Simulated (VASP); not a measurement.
A run of VASP 6.6.1:

The input INCAR:

```
SYSTEM = ScCu2
PREC = Accurate
ENCUT = 520
EDIFF = 1E-6
ISMEAR = 1
SIGMA = 0.1
LREAL = .False.
LASPH = .True.
NELM = 60
ALGO = Normal
ISIF = 2
LWAVE = .False.
LCHARG = .False.
GGA = PS
NBANDS = 24
```

KPOINTS

```
regular mesh
0
Gamma
  12 12 12
  0 0 0
```

POSCAR

```
ScCu2
1.0
   -1.5696020653      1.5696020653      3.9892499274
    1.5696020653     -1.5696020653      3.9892499274
    1.5696020653      1.5696020653     -3.9892499274
Sc Cu
1 2
Direct
    0.0000000000      0.0000000000      0.0000000000
    0.6738400000      0.6738400000      0.0000000000
    0.3261600000      0.3261600000      0.0000000000
```

Potentials or basis: VASP PAW PBE potentials, release 64 (Sc_sv, Cu).

Command:

```console
$ cat potpaw_PBE.64/Sc_sv/POTCAR potpaw_PBE.64/Cu/POTCAR > POTCAR
$ mpirun -np 1 vasp_std > vasp.out
```

Hardware: 1 thread of AMD EPYC (Zen 3), on a shared host.

Q: Estimate the wall time of this run.

A: It took 7.7 min on 1 thread of AMD EPYC (Zen 3), on a shared host, peak memory 0.28 GiB. Counts: scf iterations 14, k points 163.
